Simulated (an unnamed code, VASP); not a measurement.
## One calculation of Hf2TaN2, two programs

```
CELL_PARAMETERS angstrom
1.56462 0.90333 8.24562
-1.56462 0.90333 8.24562
0.00000 -1.80667 8.24562
ATOMIC_POSITIONS crystal
Hf 0.56155 0.56155 0.56155
Hf 0.43845 0.43845 0.43845
Ta 0.00000 0.00000 0.00000
N 0.71731 0.71731 0.71731
N 0.28269 0.28269 0.28269
```

Alike in both runs: functional PBE; k mesh 12 × 12 × 12; occupations gaussian, width 0.1 eV; no spin polarisation.

The unnamed code relaxed the structure, and its values are those at the end. VASP's run is a single point on that final structure, the one shown.

|  | VASP | unnamed code |
| --- | --- | --- |
| version | VASP 6.6.1 | unnamed code |
| potentials or method | VASP PAW PBE potentials, release 64 (Hf_pv, Ta_pv, N) | scalar-relativistic, plane waves, PAW |
| plane-wave cutoff (eV) | 520 | 420 |
| valence electrons in the cell | 41 | 75 |

```csv
,VASP,unnamed code,unnamed code less VASP
gap on the k mesh at the Fermi level (eV),none,none,-
pressure (GPa),-0.7,0.0,+0.65
rms of the force components (eV/Å),0.062,0.001,-0.0606
```

A gap of «none» marks a metal or a gap that the smearing closes. With one functional, cell and mesh, what is left measures potentials, basis and numerics. VASP's potentials hold 41 valence electrons a cell and the unnamed code's 75, so a difference there can come from the potentials and not from the codes.

Spin-orbit coupling is off throughout.

How long it took:

- unnamed code: 15 min of wall time on 1 thread of an Intel Xeon at 2.5 GHz (Skylake/Cascade Lake), started by `dft run input.yaml --threads 1 --pin off --max-ram 2560MiB --backend cpu --events-out ev --progress --plain --runs-dir out`.

Each time is that of a single run on a host shared with other jobs, which can slow it. The unnamed code's time covers its whole relaxation, of 12 steps. The unnamed code was a development build.
